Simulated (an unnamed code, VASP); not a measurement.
One calculation of P, two programs

```
P
1.0
     1.65383   -5.49841    0.00000
     1.65383    5.49841    0.00000
     0.00000    0.00000    4.54689
P
4
Cartesian
  1.6538 4.4481 4.1459
  1.6538 -1.0503 2.6744
  1.6538 -4.4481 0.4010
  1.6538 1.0503 1.8725
```

Alike in both runs: task single point; functional r2SCAN; k mesh 10 × 10 × 7; occupations methfessel-paxton of order 1, width 0.2 eV; no spin polarisation.

|  | VASP | unnamed code |
| --- | --- | --- |
| version | VASP 6.6.1 | unnamed code |
| potentials or method | VASP PAW PBE potentials, release 64 (P) | plane waves (500 eV) with PAW, scalar-relativistic |
| plane-wave cutoff (eV) | 520 | 500 |
| valence electrons in the cell | 20 | 20 |

```csv
,VASP,unnamed code,unnamed code less VASP
pressure (GPa),-0.7,-0.1,+0.63
"traceless stress, the component that is largest in VASP (GPa)",0.42,0.32,-0.099
```

VASP's potentials were made for PBE, not for r2SCAN. The functional is the same, so the differences come from potentials, cutoffs and numerics.

Run times:

|  | VASP | unnamed code |
| --- | --- | --- |
| wall time | not given | 7.4 s |
| run on | 1 core | 2 threads |
| processor | Intel Xeon 6975P-C (Granite Rapids) | Intel Xeon Platinum 8488C (Sapphire Rapids) |
| launch command | `mpirun -np 1 vasp_std > vasp.out` | `dft run input.yaml --threads 2 --pin off --max-ram 5120MiB --backend cpu --events-out ev --progress --plain --runs-dir out` |

Each time is that of a single run on a host shared with other jobs, which can slow it. A time includes anything else that the run computed. The unnamed code was a development build. These times show the scale of the cost.
